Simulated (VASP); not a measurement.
A run of VASP 6.6.1 is set up as follows.

Contents of INCAR:

```
PREC     = Accurate       # precision mode
ENCUT    = 520            # plane-wave cutoff, eV
EDIFF    = 1E-6           # SCF threshold, eV
ISMEAR   = -1             # smearing method
SIGMA    = 0.05           # smearing width, eV
LREAL    = False          # projectors in reciprocal space
LASPH    = True           # aspherical terms in the spheres
NELM     = 100            # most SCF steps
ALGO     = Normal         # electronic algorithm
ISIF     = 2              # what is computed and relaxed
LWAVE    = False          # write WAVECAR
LCHARG   = False          # write CHGCAR
GGA      = PE             # functional
NBANDS   = 15             # bands
```

KPOINTS

```
regular mesh
0
Gamma
  13 13 13
```

Contents of POSCAR:

```
TaSb
1.0
    3.1234450931      0.0000000000      0.0000000000
    0.0000000000      3.1234450931      0.0000000000
    0.0000000000      0.0000000000      3.1234450931
Ta Sb
1 1
Direct
    0.0000000000      0.0000000000      0.0000000000
    0.5000000000      0.5000000000      0.5000000000
```

Potentials or basis: VASP PAW PBE potentials, release 64 (Ta_pv, Sb).

The run is started by

```console
$ cat potpaw_PBE.64/Ta_pv/POTCAR potpaw_PBE.64/Sb/POTCAR > POTCAR
$ mpirun -np 1 vasp_std > vasp.out
```

(1) Predict the pressure.

(2) What does it give for the band gap on the k mesh?

Results:

(1) 71.9 GPa.

(2) zero (bands 8 and 9 overlap by 3.32 eV).

Caveat: the cell stands under pressure; spin-orbit coupling is left out, which moves the levels of the heavy elements.

The PBE single point behind this (2 atoms in its input) took 15 s of wall time on one MPI rank of Intel Xeon 8481C. The host was shared with other jobs, which can slow a run.
